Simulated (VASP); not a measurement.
A run of VASP 6.6.1 is set up as follows.

The input POSCAR:

```
ZrO2
1.0
    0.0000000000      2.5447135857      2.5447135857
    2.5447135857      0.0000000000      2.5447135857
    2.5447135857      2.5447135857      0.0000000000
Zr O
1 2
Direct
    0.0000000000      0.0000000000      0.0000000000
    0.2500000000      0.2500000000      0.2500000000
    0.7500000000      0.7500000000      0.7500000000
```

File INCAR.step1:

```
SYSTEM = ZrO2
PREC = Accurate ; ENCUT = 660
ISMEAR = 0 ; SIGMA = 0.01
LREAL = .FALSE. ; LASPH = .TRUE.
NELM = 120 ; NBANDS = 19
GGA = PE ; ALGO = Normal
EDIFF = 1E-5 ; LWAVE = .TRUE.
LCHARG = .FALSE. ; GGA_COMPAT = .FALSE.
```

Contents of INCAR.step2:

```
SYSTEM = ZrO2
PREC = Accurate ; ENCUT = 660
EDIFF = 1E-6 ; ISMEAR = 0
SIGMA = 0.01 ; LREAL = .FALSE.
LASPH = .TRUE. ; NELM = 120
ALGO = Normal ; ISIF = 2
LWAVE = .FALSE. ; LCHARG = .FALSE.
METAGGA = R2SCAN ; LMIXTAU = .TRUE.
NBANDS = 19 ; ISTART = 1
GGA_COMPAT = .FALSE.
```

Contents of KPOINTS:

```
regular mesh
0
G
  6 6 6
  0 0 0
```

Potentials or basis: VASP PAW PBE potentials, release 64 (Zr_sv, O).

Command:

```console
$ cat potpaw_PBE.64/Zr_sv/POTCAR potpaw_PBE.64/O/POTCAR > POTCAR
$ cp INCAR.step1 INCAR
$ mpirun -np 1 vasp_std > vasp.out
$ cp INCAR.step2 INCAR
$ mpirun -np 1 vasp_std > vasp.out
```

Task: Estimate the band gap on the k mesh.

Result: 3.87 eV (least direct gap 4.28 eV).

Task: Estimate the pressure.

Result: 0.0 GPa.

Caveat: the PAW data sets were made with another functional, which shifts forces and pressure a little. A k mesh can miss the band edges.

Run time: the r2SCAN single point behind this (3 atoms in its input) took 56 s of wall time on one MPI rank of Intel Xeon 8259CL. The host was shared with other jobs, which can slow a run.
